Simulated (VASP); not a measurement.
Si5N, 6 atoms in the cell. The structure is hexagonal, space group P-6m2 (No. 187). The conventional cell has a = 2.913 Å, b = 2.913 Å, c = 14.720 Å, α = 90.00°, β = 90.00°, γ = 120.00°. Si (site symmetry 3m) has 9 Si at 2.91 to 2.99 Å and 3 N at 2.95 Å within 3.8 Å. Si (site symmetry 3m) has 12 Si at 2.91 to 2.99 Å within 3.8 Å. Si (site symmetry -6m2) has 12 Si at 2.91 to 2.98 Å within 3.8 Å. N (site symmetry -6m2) has 6 N at 2.91 Å and 6 Si at 2.95 Å within 3.8 Å. The cell was generated, and may not be a known phase.

| Quantity | Value |
| --- | --- |
| Program | VASP 6.6.1 |
| Task | relaxation of cell and atoms |
| Functional | PBE |
| Potentials or basis | VASP PAW PBE potentials, release 64 (Si, N) |
| Cutoff | 600 eV |
| k mesh | 6 × 6 × 1 |
| Occupations | gaussian, width 0.2 eV |
| Spin | no spin polarisation |
| Dipole correction | no |
| Further INCAR settings | ALGO = Normal; EDIFF = 1e-07; IBRION = 2; EDIFFG = -0.08; NSW = 36; ISIF = 3 |

Potentials or basis: VASP PAW PBE potentials, release 64 (Si, N).

Launch:

```console
$ cat potpaw_PBE.64/Si/POTCAR potpaw_PBE.64/N/POTCAR > POTCAR
$ mpirun -np 1 vasp_std > vasp.out
```

Hardware: 1 thread of Intel Xeon 8481C (shared host).

Problem. How long does it take, and how much memory?

Solution. Run time: 5.7 min on 1 thread of Intel Xeon 8481C (shared host), peak memory 0.25 GiB. Counts: scf iterations 208, k points 7, ion steps 20.
